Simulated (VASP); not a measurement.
## Zn2Cl: relaxation of cell and atoms with PBE

Crystal: Zn2Cl.

```
Zn Cl
1.0
     3.71096    0.00000    0.00000
     0.00000    3.71096    0.00000
     0.00000    0.00000    4.55060
Zn Cl
2 1
Direct
  0.50000 0.50000 0.00000
  0.00000 0.00000 0.00000
  0.50000 0.50000 0.50000
```

The cell was generated, and may not be a known phase.

| Property | Result |
| --- | --- |
| Program | VASP 6.6.1 |
| Task | relaxation of cell and atoms |
| Functional | PBE |
| Potentials or basis | VASP PAW PBE potentials, release 64 (Zn, Cl) |
| Cutoff | 500 eV |
| k mesh | 5 × 5 × 4 |
| Occupations | gaussian, width 0.2 eV |
| Spin | no spin polarisation |
| Dipole correction | no |
| Further INCAR settings | ALGO = Normal; EDIFF = 1e-07; IBRION = 2; EDIFFG = -0.08; NSW = 36; ISIF = 3 |

```yaml
Relaxed_volume: 22.41 Å³/atom
Relaxed_cell: a = 3.690 Å, b = 3.690 Å, c = 4.939 Å, α = 90.00°, β = 90.00°, γ = 90.00°
Space_group_after_relaxing_to_0.1_Å: P4/mmm (No. 123)
Energy_gained_by_relaxing: 77.8 meV/atom
Ionic_steps: 5
Pressure_after_relaxing: -0.4 GPa
Band_gap_on_the_k_mesh: zero (an odd number of electrons rules out a gap without spin polarisation)
```

Stress tensor (GPa, compression positive):
```
-0.50  0.00  0.00
 0.00 -0.50  0.00
 0.00  0.00 -0.11
```

The path:
```csv
step,energy change (eV),largest force (eV/Å),pressure (GPa),volume (Å³)
1,0.0000,0.0000,5.33,62.67
2,-0.2236,0.0000,-1.29,68.97
3,-0.2297,0.0000,-0.56,67.90
4,-0.2297,0.0000,-0.65,68.01
5,-0.2334,0.0000,-0.37,67.23
```

Final structure:
```
Zn Cl
1.0
     3.68975    0.00000    0.00000
     0.00000    3.68975    0.00000
     0.00000    0.00000    4.93856
Zn Cl
2 1
Cartesian
  1.8449 1.8449 0.0000
  0.0000 0.0000 4.9386
  1.8449 1.8449 2.4693
```

Levels at points of the mesh, in eV from the Fermi level:
```csv
k point,band 11,band 12,band 13,band 14,band 15,band 16,band 17,band 18,band 19
"(0.00, 0.00, 0.00)",-6.25,-5.46,-4.86,-2.36,-2.36,3.99,3.99,4.17,4.22
"(0.00, 0.00, 0.50)",-6.50,-6.25,-2.12,-2.12,-1.23,1.47,3.25,3.25,6.60
```

It took 92 s on 1 thread of Intel(R) Xeon(R) Processor (Emerald Rapids), with other jobs on the host, peak memory 0.18 GiB.
